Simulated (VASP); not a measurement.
## CuO: single point with PBEsol

CuO:

```
Cu O
1.0
     2.36810   -1.73053    0.00000
     2.36810    1.73053    0.00000
    -0.86916    0.00000    5.05944
Cu O
2 2
Cartesian
  0.7495 -0.8542 2.5297
  1.1840 0.8542 0.0000
  1.6585 0.2869 3.8133
  2.0931 -0.2869 1.2836
```

```json
{
  "Program": "VASP 6.6.1",
  "Task": "single point",
  "Functional": "PBEsol",
  "Potentials or basis": "VASP PAW PBE potentials, release 64 (Cu_sv_GW, O_h)",
  "Cutoff": "1340 eV",
  "k mesh": "8 × 8 × 5",
  "Occupations": "fermi-dirac, width 0.05 eV",
  "Spin": "no spin polarisation"
}
```

```yaml
Pressure: -6.0 GPa
Largest_force: 0.748 eV/Å
Band_gap_on_the_k_mesh: zero (bands 25 and 26 overlap by 0.48 eV)
```

Forces in eV/Å, atoms in the order of the input:
```
Cu  -0.564 -0.296  0.209
Cu  -0.564  0.296  0.209
O    0.564 -0.446 -0.209
O    0.564  0.446 -0.209
```

Stress tensor (GPa, compression positive):
```
-7.16  0.00 -0.70
 0.00 -3.35  0.00
-0.70  0.00 -7.49
```

Levels at points of the mesh, in eV from the Fermi level:
| k point | band 22 | band 23 | band 24 | band 25 | band 26 | band 27 | band 28 | band 29 |
| --- | --- | --- | --- | --- | --- | --- | --- | --- |
| (0.00, 0.00, 0.00) | -2.14 | -2.06 | -1.56 | 0.22 | 0.91 | 1.55 | 5.79 | 7.99 |
| (0.50, 0.00, 0.00) | -1.54 | -1.45 | -1.35 | -0.04 | 0.29 | 4.81 | 6.04 | 6.73 |
| (0.50, 0.50, 0.00) | -2.05 | -1.65 | -1.19 | -0.63 | 1.04 | 3.21 | 6.83 | 8.40 |

It took 6.6 min on 1 thread of Intel(R) Xeon(R) Platinum 8488C (Sapphire Rapids) (shared host), peak memory 0.63 GiB.

Caveat: the cell stands under tension; semilocal functionals underestimate gaps, and a narrow one can read as zero; the PAW data sets were made with another functional, which shifts forces and pressure a little; semilocal functionals often make such compounds metallic where correlation or magnetic order opens a gap, which also shifts bond lengths. With open d or f shells a metallic result of PBEsol can be an artefact of self-interaction; +U or a hybrid may open a gap.
